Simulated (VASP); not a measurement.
# K4Mg3MnF12 (P4/mmm) in VASP: single point with PBEsol+U

Aim: the single point of K4Mg3MnF12 with PBEsol+U.

All numbers are computed with VASP 6.6.1; they aren't measurements. Logs are shortened: lines on timing, memory, paths and dates and some standing lists are left out, and cuts for length are marked.

**1. The cell of the first run**

It takes space group P4/mmm (No. 123, tetragonal). The conventional cell has a = 5.642 Å, b = 5.642 Å, c = 7.979 Å, α = 90.00°, β = 90.00°, γ = 90.00°. Within 3.7 Å of K (site symmetry 2mm) lie 12 F at 2.81 to 2.84 Å and 6 Mg at 3.44 to 3.47 Å and 2 Mn at 3.47 Å. Within 2.7 Å of Mn (site symmetry 4/mmm) lie 6 F at 2.06 to 2.07 Å. Mg (site symmetry 4/mmm) has 6 F at 1.92 to 2.00 Å within 2.6 Å. Within 2.6 Å of Mg (site symmetry 4/mmm) lie 6 F at 1.93 to 2.01 Å. Within 2.6 Å of Mg (site symmetry 4/mmm) lie 6 F at 1.98 to 1.99 Å. Within 2.6 Å of F (site symmetry m2m) lie 1 Mg at 1.93 Å and 1 Mn at 2.06 Å. F (site symmetry m2m) has 2 Mg at 1.99 to 2.00 Å within 2.6 Å. F (site symmetry 4mm) has 1 Mg at 1.92 Å and 1 Mn at 2.07 Å within 2.6 Å.

**2. Single point, PBEsol+U**

File INCAR:

```
  PREC = Accurate
  ENCUT = 520
  EDIFF = 1E-6
  ISMEAR = 0
  SIGMA = 0.05
  LREAL = Auto
  LASPH = T
  NELM = 150
  ALGO = Normal
  ISIF = 2
  LWAVE = F
  LCHARG = F
  LMAXMIX = 4
  LDAU = T
  LDAUTYPE = 2
  LDAUL = -1 2 -1 -1
  LDAUU = 0 3.5 0 0
  LDAUJ = 0 0 0 0
  LDAUPRINT = 1
  GGA = PS
  NBANDS = 86
```

File KPOINTS:

```
Automatic mesh
0
Gamma
  3 3 2
```

File POSCAR:

```
K4Mg3MnF12
1.0
    3.9897000000      3.9897000000      0.0000000000
   -3.9897000000      3.9897000000      0.0000000000
    0.0000000000      0.0000000000      7.9794000000
K Mn Mg F
4 1 3 12
Direct
    0.5000000000      0.0000000000      0.2525222559
    0.5000000000      0.0000000000      0.7474777441
    0.0000000000      0.5000000000      0.2525222559
    0.0000000000      0.5000000000      0.7474777441
    0.0000000000      0.0000000000      1.0000000000
    0.0000000000      0.0000000000      0.5000000000
    0.5000000000      0.5000000000      1.0000000000
    0.5000000000      0.5000000000      0.5000000000
    0.2579598194      0.7420401806      1.0000000000
    0.2504529799      0.7495470201      0.5000000000
    0.7420401806      0.2579598194      1.0000000000
    0.7495470201      0.2504529799      0.5000000000
    0.2579598194      0.2579598194      1.0000000000
    0.2504529799      0.2504529799      0.5000000000
    0.7420401806      0.7420401806      1.0000000000
    0.7495470201      0.7495470201      0.5000000000
    0.0000000000      0.0000000000      0.2589899289
    0.0000000000      0.0000000000      0.7410100711
    0.5000000000      0.5000000000      0.2516091629
    0.5000000000      0.5000000000      0.7483908371
```

Potentials or basis: VASP PAW PBE potentials, release 64 (K_sv, Mn_pv, Mg, F).

Launch:

```bash
$ cat potpaw_PBE.64/K_sv/POTCAR potpaw_PBE.64/Mn_pv/POTCAR potpaw_PBE.64/Mg/POTCAR potpaw_PBE.64/F/POTCAR > POTCAR
$ mpirun -np 1 vasp_std > vasp.out
```

OUTCAR:

```text
PREC = Accurate
   ENCUT = 520
   EDIFF = 1E-6
   ISMEAR = 0
   LREAL = Auto
   LASPH = T
   NELM = 150
   ISIF = 2
   GGA = PS

 ion  position               nearest neighbor table
   1  0.500  0.000  0.253-  10 2.81  12 2.81  14 2.81  16 2.81  19 2.82  19 2.82  17 2.82  17 2.82
                            13 2.84  11 2.84  15 2.84   9 2.84   8 3.44   6 3.44   6 3.44   8 3.44
   2  0.500  0.000  0.747-  10 2.81  12 2.81  14 2.81  16 2.81  20 2.82  20 2.82  18 2.82  18 2.82
                            13 2.84  11 2.84  15 2.84   9 2.84   8 3.44   6 3.44   6 3.44   8 3.44
   3  0.000  0.500  0.253-  10 2.81  12 2.81  14 2.81  16 2.81  19 2.82  19 2.82  17 2.82  17 2.82
                            13 2.84  11 2.84  15 2.84   9 2.84   6 3.44   6 3.44   8 3.44   8 3.44
   4  0.000  0.500  0.747-  10 2.81  12 2.81  14 2.81  16 2.81  20 2.82  20 2.82  18 2.82  18 2.82
                            13 2.84  11 2.84  15 2.84   9 2.84   6 3.44   6 3.44   8 3.44   8 3.44
   5  0.000  0.000  0.000-   9 2.06  11 2.06  13 2.06  15 2.06  17 2.07  18 2.07   3 3.47   4 3.47
                             1 3.47   2 3.47   3 3.47   4 3.47   1 3.47   2 3.47
   6  0.000  0.000  0.500-  17 1.92  18 1.92  14 2.00  16 2.00  10 2.00  12 2.00   3 3.44   4 3.44
                             1 3.44   2 3.44   3 3.44   4 3.44   1 3.44   2 3.44
   7  0.500  0.500  0.000-   9 1.93  11 1.93  13 1.93  15 1.93  19 2.01  20 2.01   3 3.47   4 3.47
                             1 3.47   2 3.47   1 3.47   2 3.47   3 3.47   4 3.47
   8  0.500  0.500  0.500-  19 1.98  20 1.98  14 1.99  16 1.99  10 1.99  12 1.99   3 3.44   4 3.44
                             1 3.44   2 3.44   1 3.44   2 3.44   3 3.44   4 3.44
   9  0.258  0.742  0.000-   7 1.93   5 2.06   3 2.84   4 2.84   1 2.84   2 2.84
  10  0.250  0.750  0.500-   8 1.99   6 2.00   3 2.81   4 2.81   1 2.81   2 2.81
  11  0.742  0.258  0.000-   7 1.93   5 2.06   3 2.84   4 2.84   1 2.84   2 2.84
  12  0.750  0.250  0.500-   8 1.99   6 2.00   3 2.81   4 2.81   1 2.81   2 2.81
  13  0.258  0.258  0.000-   7 1.93   5 2.06   3 2.84   4 2.84   1 2.84   2 2.84
  14  0.250  0.250  0.500-   8 1.99   6 2.00   3 2.81   4 2.81   1 2.81   2 2.81
  15  0.742  0.742  0.000-   7 1.93   5 2.06   3 2.84   4 2.84   1 2.84   2 2.84
  16  0.750  0.750  0.500-   8 1.99   6 2.00   3 2.81   4 2.81   1 2.81   2 2.81
  17  0.000  0.000  0.259-   6 1.92   5 2.07   1 2.82   3 2.82   3 2.82   1 2.82
  18  0.000  0.000  0.741-   6 1.92   5 2.07   2 2.82   4 2.82   4 2.82   2 2.82
  19  0.500  0.500  0.252-   8 1.98   7 2.01   1 2.82   3 2.82   1 2.82   3 2.82
  20  0.500  0.500  0.748-   8 1.98   7 2.01   2 2.82   4 2.82   2 2.82   4 2.82

  LATTYP: Found a simple tetragonal cell.
 ALAT       =     5.6422878498
 C/A-ratio  =     1.4142135624

  Lattice vectors:

 A1 = (   3.9897000000,   3.9897000000,   0.0000000000)
 A2 = (  -3.9897000000,   3.9897000000,   0.0000000000)
 A3 = (   0.0000000000,   0.0000000000,   7.9794000000)

Analysis of symmetry for initial positions (statically):
=====================================================================
 Subroutine PRICEL returns:
 Original cell was already a primitive cell.

 Routine SETGRP: Setting up the symmetry group for a
 simple tetragonal supercell.

 Subroutine GETGRP returns: Found 16 space group operations
 (whereof 16 operations were pure point group operations)
 out of a pool of 16 trial point group operations.

The static configuration has the point symmetry D_4h.

Analysis of symmetry for dynamics (positions and initial velocities):
=====================================================================
 Subroutine PRICEL returns:
 Original cell was already a primitive cell.

 Routine SETGRP: Setting up the symmetry group for a
 simple tetragonal supercell.

 Subroutine GETGRP returns: Found 16 space group operations
 (whereof 16 operations were pure point group operations)
 out of a pool of 16 trial point group operations.

The dynamic configuration has the point symmetry D_4h.

 Subroutine INISYM returns: Found 16 space group operations
 (whereof 16 operations are pure point group operations),
 and found     1 'primitive' translations

----------------------------------------------------------------------------------------

                                     Primitive cell

  volume of cell :     254.0275

  direct lattice vectors                    reciprocal lattice vectors
     3.989700000  3.989700000  0.000000000     0.125322706  0.125322706  0.000000000
    -3.989700000  3.989700000  0.000000000    -0.125322706  0.125322706  0.000000000
     0.000000000  0.000000000  7.979400000     0.000000000  0.000000000  0.125322706

  length of vectors
     5.642287850  5.642287850  7.979400000     0.177233070  0.177233070  0.125322706

  position of ions in fractional coordinates (direct lattice)
[... 85 lines left out ...]
   NGXF,Y,Z  is equivalent  to a cutoff of  24.75, 24.75, 25.00 a.u.
 SYSTEM =  unknown system
   PREC   = accura    normal or accurate (medium, high low for compatibility)
   ISTART =      0    job   : 0-new  1-cont  2-samecut
   ICHARG =      2    charge: 1-file 2-atom 10-const
   ISPIN  =      1    spin polarized calculation?
   LNONCOLLINEAR =      F non collinear calculations
   LSORBIT =      F    spin-orbit coupling
   LASPH  =      T    aspherical Exc in radial PAW
   ENCUT  =  520.0 eV  38.22 Ry    6.18 a.u.  10.49 10.49 14.84*2*pi/ulx,y,z
   NELM   =    150;   NELMIN=  2; NELMDL= -5     # of ELM steps
   EDIFF  = 0.1E-05   stopping-criterion for ELM
   LREAL  =      T    real-space projection
   EDIFFG = 0.1E-04   stopping-criterion for IOM
   NSW    =      0    number of steps for IOM
   IBRION =     -1    ionic relax: 0-MD 1-quasi-New 2-CG
   NFREE  =      0    steps in history (QN), initial steepest desc. (CG)
   ISIF   =      2    stress and relaxation
   ISYM   =      2    0-nonsym 1-usesym 2-fastsym
   POTIM  = 0.5000    time-step for ionic-motion
   TEBEG  =    0.0;   TEEND  =   0.0 temperature during run
   PSTRESS=    0.0 pullay stress
   NELECT =     139.0000    total number of electrons
   NUPDOWN=      -1.0000    fix difference up-down
   EMIN   =  10.00;   EMAX   =-10.00  energy-range for DOS
   EFERMI =   0.00;   METHOD = LEGACY
   ISMEAR =     0;   SIGMA  =   0.05  broadening in eV -4-tet -1-fermi 0-gaus
   EFERMI_NEDOS =   21; number of points for ismear=-14 and -15
   IALGO  =     38    algorithm
   IMIX   =      4    mixing-type and parameters
     AMIX     =   0.40;   BMIX     =  1.00
     AMIX_MAG =   1.60;   BMIX_MAG =  1.00
  volume/ion in A,a.u.               =      12.70        85.71
  Fermi-wavevector in a.u.,A,eV,Ry     =   1.339017  2.530376 24.394802  1.792967
  Thomas-Fermi vector in A             =   2.467442
   LORBIT       =      0    0 simple, 1 ext, 2 COOP (PROOUT), +10 PAW based schemes
 LDA+U is selected, type is set to LDAUTYPE =  2
   angular momentum for each species LDAUL =    -1    2   -1   -1
   U (eV)           for each species LDAUU =   0.0  3.5  0.0  0.0
   J (eV)           for each species LDAUJ =   0.0  0.0  0.0  0.0
   GGA     = PS    functional components
   LHFCALC =     F    Hartree Fock is set to
   AEXX    =    0.0000 exact exchange contribution
   IVDW    =     0    specifies the selected vdW correction
   LEPSILON=     F    determine dielectric tensor
   LRPA    =     F    only Hartree local field effects (RPA)
 non-spin polarized calculation
 Gauss-broadening in eV      SIGMA  =   0.05
  energy-cutoff  :      520.00
  volume of cell :      254.03
 maximum number of plane-waves:      6865
 NGX is ok and might be reduce to    42
   NGX = 21   NGY = 21   NGZ = 29

atom =   5  type =  2  l = 2

 onsite density matrix

spin component  1

  0.4881  0.0000 -0.0000  0.0000 -0.0000
  0.0000  0.9305  0.0000 -0.0000 -0.0000
 -0.0000  0.0000  0.0954  0.0000  0.0000
  0.0000 -0.0000  0.0000  0.9305 -0.0000
 -0.0000 -0.0000  0.0000 -0.0000  0.1088

spin component  2

  0.4881  0.0000 -0.0000  0.0000 -0.0000
  0.0000  0.9305  0.0000 -0.0000 -0.0000
 -0.0000  0.0000  0.0954  0.0000  0.0000
  0.0000 -0.0000  0.0000  0.9305 -0.0000
 -0.0000 -0.0000  0.0000 -0.0000  0.1088

 occupancies and eigenvectors

  o =  0.0954  v =  0.0000  0.0000 -1.0000 -0.0000  0.0000  0.0000  0.0000  0.0000  0.0000  0.0000      0.0000  0.0000  0.0000  0.0000  0.0000  0.0000  0.0000  0.0000  0.0000  0.0000
  o =  0.0954  v =  0.0000  0.0000  0.0000  0.0000  0.0000  0.0000  0.0000 -1.0000 -0.0000  0.0000      0.0000  0.0000  0.0000  0.0000  0.0000  0.0000  0.0000  0.0000  0.0000  0.0000
  o =  0.1088  v =  0.0000  0.0000  0.0000  0.0000  0.0000  0.0000 -0.0000  0.0000 -0.0000  1.0000      0.0000  0.0000  0.0000  0.0000  0.0000  0.0000  0.0000  0.0000  0.0000  0.0000
  o =  0.1088  v =  0.0000 -0.0000  0.0000 -0.0000  1.0000  0.0000  0.0000  0.0000  0.0000  0.0000      0.0000  0.0000  0.0000  0.0000  0.0000  0.0000  0.0000  0.0000  0.0000  0.0000
  o =  0.4881  v =  1.0000  0.0000  0.0000  0.0000  0.0000  0.0000  0.0000  0.0000  0.0000  0.0000      0.0000  0.0000  0.0000  0.0000  0.0000  0.0000  0.0000  0.0000  0.0000  0.0000
  o =  0.4881  v =  0.0000  0.0000  0.0000  0.0000  0.0000  1.0000  0.0000  0.0000  0.0000  0.0000      0.0000  0.0000  0.0000  0.0000  0.0000  0.0000  0.0000  0.0000  0.0000  0.0000
  o =  0.9305  v =  0.0000  0.0000  0.0000  0.0000  0.0000  0.0000  0.9905  0.0000  0.1379  0.0000      0.0000  0.0000  0.0000  0.0000  0.0000  0.0000  0.0000  0.0000  0.0000  0.0000
  o =  0.9305  v =  0.0000  0.9905  0.0000  0.1379  0.0000  0.0000  0.0000  0.0000  0.0000  0.0000      0.0000  0.0000  0.0000  0.0000  0.0000  0.0000  0.0000  0.0000  0.0000  0.0000
  o =  0.9305  v =  0.0000  0.1379 -0.0000 -0.9905 -0.0000  0.0000  0.0000  0.0000  0.0000  0.0000      0.0000  0.0000  0.0000  0.0000  0.0000  0.0000  0.0000  0.0000  0.0000  0.0000
  o =  0.9305  v =  0.0000  0.0000  0.0000  0.0000  0.0000  0.0000  0.1379 -0.0000 -0.9905 -0.0000      0.0000  0.0000  0.0000  0.0000  0.0000  0.0000  0.0000  0.0000  0.0000  0.0000

 number of electron     138.9999909 magnetization

 Free energy of the ion-electron system (eV)
  ---------------------------------------------------
  ext. energy  EPLUGINS =         0.00000000
  ---------------------------------------------------
  free energy    TOTEN  =       -99.80599441 eV

  energy without entropy =      -99.78724744  energy(sigma->0) =      -99.79662092

 E-fermi :   2.3779     XC(G=0): -10.0739

 val. band max:        2.3574473430   @ k =   0.3333   0.0000   0.5000
 cond. band min:       2.4126989519   @ k =   0.3333   0.3333   0.5000
 fundamental gap:      0.0552516090
 Fermi energy:         2.3778581735

 k-point     1 :       0.0000    0.0000    0.0000
  band No.  band energies     occupation
      1     -45.3090      2.00000
      2     -45.3090      2.00000
      3     -44.0874      2.00000
      4     -27.0105      2.00000
      5     -26.9803      2.00000
      6     -26.9597      2.00000
[... 493 lines left out ...]
     80       9.5288      0.00000
     81       9.8227      0.00000
 [bands above 81 left out]

------------------------ aborting loop because EDIFF is reached ----------------------------------------

  FORCE on cell =-STRESS in cart. coord.  units (eV):
  Direction    XX          YY          ZZ          XY          YZ          ZX
  --------------------------------------------------------------------------------------
  -------------------------------------------------------------------------------------
  Total       -0.9803022     -0.9803022      0.9799389      0.0000000      0.0000000     -0.0000000
  in kB       -6.1828662     -6.1828662      6.1805746      0.0000000      0.0000000     -0.0000000
  external PRESSURE =      -2.0617193 kB  Pullay stress =       0.0000000 kB

 VOLUME and BASIS-vectors are now :
 -----------------------------------------------------------------------------
  energy-cutoff  :      520.00
  volume of cell :      254.03
      direct lattice vectors                 reciprocal lattice vectors
     3.989700000  3.989700000  0.000000000     0.125322706  0.125322706  0.000000000
    -3.989700000  3.989700000  0.000000000    -0.125322706  0.125322706  0.000000000
     0.000000000  0.000000000  7.979400000     0.000000000  0.000000000  0.125322706

 POSITION                                       TOTAL-FORCE (eV/Angst)
 -----------------------------------------------------------------------------------
      1.99485      1.99485      2.01498         0.000000     -0.000000     -0.002509
      1.99485      1.99485      5.96442         0.000000     -0.000000      0.002509
     -1.99485      1.99485      2.01498         0.000000     -0.000000     -0.002509
     -1.99485      1.99485      5.96442         0.000000     -0.000000      0.002509
      0.00000      0.00000      0.00000         0.000000     -0.000000      0.000000
      0.00000      0.00000      3.98970         0.000000     -0.000000      0.000000
[... 12 lines left out ...]
      0.00000      3.98970      2.00769         0.000000     -0.000000     -0.096619
      0.00000      3.98970      5.97171         0.000000     -0.000000      0.096619
 -----------------------------------------------------------------------------------
    total drift:                               -0.000000      0.000000      0.000000

  FREE ENERGIE OF THE ION-ELECTRON SYSTEM (eV)
  ---------------------------------------------------
  free  energy   TOTEN  =       -99.8059944065 eV

  energy  without entropy=      -99.7872474419  energy(sigma->0) =      -99.79662092
```

It took 5 min on 1 thread of Intel Xeon Platinum 8259CL at 2.50GHz (Skylake/Cascade Lake), shared host; peak memory 0.36 GiB.

Results:

```
Free energy            : -99.8060 eV
Pressure               : -0.2 GPa
Largest force          : 1.097 eV/Å
Band gap on the k mesh : zero (an odd number of electrons rules out a gap without spin polarisation)
```

Forces on the atoms (eV/Å):
```
K    0.000  0.000 -0.003
K    0.000  0.000  0.003
K    0.000  0.000 -0.003
K    0.000  0.000  0.003
Mn   0.000  0.000  0.000
Mg   0.000  0.000  0.000
Mg   0.000  0.000  0.000
Mg   0.000  0.000  0.000
F   -1.097  0.000  0.000
F    0.019  0.000  0.000
F    1.097  0.000  0.000
F   -0.019  0.000  0.000
F    0.000 -1.097  0.000
F    0.000  0.019  0.000
F    0.000  1.097  0.000
F    0.000 -0.019  0.000
F    0.000  0.000 -0.699
F    0.000  0.000  0.699
F    0.000  0.000 -0.097
F    0.000  0.000  0.097
```

Levels at points of the mesh, in eV from the Fermi level:
```csv
k point,band 66,band 67,band 68,band 69,band 70,band 71,band 72,band 73,band 74,band 75
"(0.00, 0.00, 0.00)",-3.92,-3.85,-0.60,-0.60,-0.07,2.38,3.07,3.16,6.02,6.04
"(0.00, 0.00, 0.50)",-4.14,-3.85,-0.59,-0.59,-0.07,2.38,3.08,4.10,4.33,6.52
```

Eigenvalues of the final occupation matrices:
```tsv
site	spin	trace	eigenvalues
site 5 d	1	2.55	0.10 0.11 0.49 0.93 0.93
site 5 d	2	2.55	0.10 0.11 0.49 0.93 0.93
```

Caveat: the k points lie up to 0.39 Å⁻¹ apart, too coarse for converged energies and pressures of a metal; the PAW data sets were made with another functional, which shifts forces and pressure a little; an odd number of electrons without spin polarisation forces a metal; a magnetic or distorted state may lie lower; the run has no spin polarisation; U without spin polarisation on a metal has little footing.
